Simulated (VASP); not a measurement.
## Ca4F: single point with PBEsol

Ca4F, a slab with vacuum:

```
Ca F
1.0
     4.32301    0.00000    0.00000
     0.00000    4.32301    0.00000
     0.00000    0.00000   25.48452
Ca F
4 1
Direct
  0.50000 0.50000 0.33354
  0.00000 0.00000 0.41835
  0.50000 0.50000 0.50018
  0.00000 0.00000 0.60272
  0.00000 0.00000 0.67687
```

```
Program                : VASP 6.6.1
Task                   : single point
Functional             : PBEsol
Potentials or basis    : VASP PAW PBE potentials, release 64 (Ca_sv, F_h)
Cutoff                 : 1010 eV
k mesh                 : 7 × 7 × 1
Occupations            : gaussian, width 0.1 eV
Spin                   : no spin polarisation
Dipole correction      : yes
Further INCAR settings : ALGO = Normal; EDIFF = 1e-06; NBANDS = 32; NELMDL = -8
```

The largest force is 0.184 eV/Å and the band gap on the k mesh is zero (an odd number of electrons rules out a gap without spin polarisation).

Forces on the atoms (eV/Å):
```
Ca   0.000  0.000  0.007
Ca   0.000  0.000 -0.026
Ca   0.000  0.000  0.008
Ca   0.000  0.000 -0.173
F    0.000  0.000  0.184
```

Levels at points of the mesh, in eV from the Fermi level:
| k point | band 19 | band 20 | band 21 | band 22 | band 23 | band 24 | band 25 | band 26 | band 27 | band 28 |
| --- | --- | --- | --- | --- | --- | --- | --- | --- | --- | --- |
| (0.00, 0.00, 0.00) | -3.18 | -3.05 | -3.05 | -2.47 | -1.13 | 0.00 | 0.22 | 0.80 | 1.09 | 2.05 |

It took 27 min on 1 thread of AMD EPYC 7R43 64-Core Processor (Zen 3), with other jobs on the host, peak memory 1.2 GiB.

Caveat: the PAW data sets were made with another functional, which shifts forces and pressure a little.
